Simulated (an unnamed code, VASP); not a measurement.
Zn2SnN2: VASP beside the unnamed code

```
CELL_PARAMETERS angstrom
3.26213 0.00000 0.00000
-1.63107 2.82509 0.00000
0.00000 0.00000 7.96241
ATOMIC_POSITIONS crystal
Zn 0.66667 0.33333 0.29234
Zn 0.66667 0.33333 0.70766
Sn 0.00000 0.00000 0.00000
N 0.33333 0.66667 0.58201
N 0.33333 0.66667 0.41799
```

Alike in both runs: functional PBE; k mesh 12 × 12 × 6; occupations gaussian, width 0.1 eV; no spin polarisation.

The unnamed code relaxed the structure, and its values are those at the end. VASP's run is a single point on that final structure, the one shown.

|  | VASP | unnamed code |
| --- | --- | --- |
| version | VASP 6.6.1 | unnamed code |
| potentials or method | VASP PAW PBE potentials, release 64 (Zn, Sn_d, N_h), cutoff 1330 eV | scalar-relativistic, plane waves, PAW |
| valence electrons in the cell | 48 | 48 |

The unnamed code gave:

* gap on the k mesh at the Fermi level (eV): none
* pressure (GPa): 0.0
* rms of the force components (eV/Å): 0.000

Question: What did VASP give for the same quantities?

Answer: gap on the k mesh at the Fermi level (eV): none; pressure (GPa): 0.2; rms of the force components (eV/Å): 0.020.

A gap of «none» marks a metal or a gap that the smearing closes.

Run times:

|  | VASP | unnamed code |
| --- | --- | --- |
| wall time | not given | 125 s |
| run on | 1 core | 1 thread |
| processor | Intel Xeon Platinum 8559C (Emerald Rapids) | Intel Xeon Platinum 8259CL (Skylake/Cascade Lake) |
| launch command | `mpirun -np 1 vasp_std > vasp.out` | `dft run input.yaml --threads 1 --pin off --max-ram 2560MiB --backend cpu --events-out ev --progress --plain --runs-dir out` |

Each time is that of a single run on a shared host, so it is rough. The unnamed code's time covers its whole relaxation, of 8 steps. The unnamed code was a development build. These times show the scale of the cost.
